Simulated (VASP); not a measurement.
Wanted: the native input for a VASP 6.6.1 run.

| Property | Result |
| --- | --- |
| Task | single point |
| Functional | PBEsol |
| Potentials or basis | VASP PAW PBE potentials, release 64 (Zn, O, H) |
| Cutoff | 520 eV |
| k mesh | 1 × 1 × 1 |
| Occupations | gaussian, width 0.05 eV |
| Spin | no spin polarisation |
| Dipole correction | no |
| Further INCAR settings | LREAL = Auto; ALGO = Normal; EDIFF = 1e-06; NBANDS = 50 |

The structure of Zn3O3H14 lies in POSCAR:

```
Zn3H14O3
1.0
   12.2000000000      0.0000000000      0.0000000000
    0.0000000000     13.3000000000      0.0000000000
    0.0000000000      0.0000000000     14.4000000000
Zn O H
3 3 14
Direct
    0.4152253737      0.4815065260      0.3953183597
    0.6023798024      0.4394303285      0.5834921425
    0.4686630678      0.6529391385      0.5829096691
    0.5733148650      0.4314346850      0.3645154423
    0.4444082859      0.6323738722      0.3643254245
    0.4545167144      0.5034194888      0.5280496024
    0.3189882440      0.4292089044      0.3483521322
    0.5733143177      0.4028230130      0.6811489455
    0.5422153624      0.2658078665      0.5408063207
    0.6847698795      0.4633344791      0.5024534359
    0.4210812257      0.6486375102      0.6811318905
    0.2740765501      0.6951621629      0.5425645420
    0.5312224316      0.7063929641      0.5011207001
    0.5494407527      0.2742733156      0.4886664417
    0.6248667058      0.4465495766      0.4182763441
    0.6112361336      0.4469559558      0.3070184623
    0.2849464678      0.6958423580      0.4903001646
    0.4845258344      0.6663794264      0.4177528410
    0.4770090558      0.6551608343      0.3065574237
    0.3990401421      0.4740999289      0.5684522704
```

One way to write it, as run:

INCAR

```
PREC     = Accurate       # precision mode
ENCUT    = 520            # plane-wave cutoff, eV
EDIFF    = 1E-6           # SCF threshold, eV
ISMEAR   = 0              # smearing method
SIGMA    = 0.05           # smearing width, eV
LREAL    = Auto         
LASPH    = True           # aspherical terms in the spheres
NELM     = 80             # most SCF steps
ALGO     = Normal         # electronic algorithm
ISIF     = 2              # what is computed and relaxed
LWAVE    = False          # write WAVECAR
LCHARG   = False          # write CHGCAR
GGA      = PS             # functional
NBANDS   = 50             # bands
```

KPOINTS

```
regular mesh
0
Gamma
  1 1 1
```

Potentials or basis: VASP PAW PBE potentials, release 64 (Zn, O, H).

Launch:

```bash
$ cat potpaw_PBE.64/Zn/POTCAR potpaw_PBE.64/O/POTCAR potpaw_PBE.64/H/POTCAR > POTCAR
$ mpirun -np 1 vasp_gam > vasp.out
```

It gave:

```json
{"Largest force": "0.146 eV/Å", "Gap between the frontier levels": "4.85 eV"}
```

Caveat: the PAW data sets were made with another functional, which shifts forces and pressure a little.

It took 3.8 min on 1 thread of AMD EPYC 9R45 96-Core Processor (Zen 5), on a shared host, peak memory 1.7 GiB.
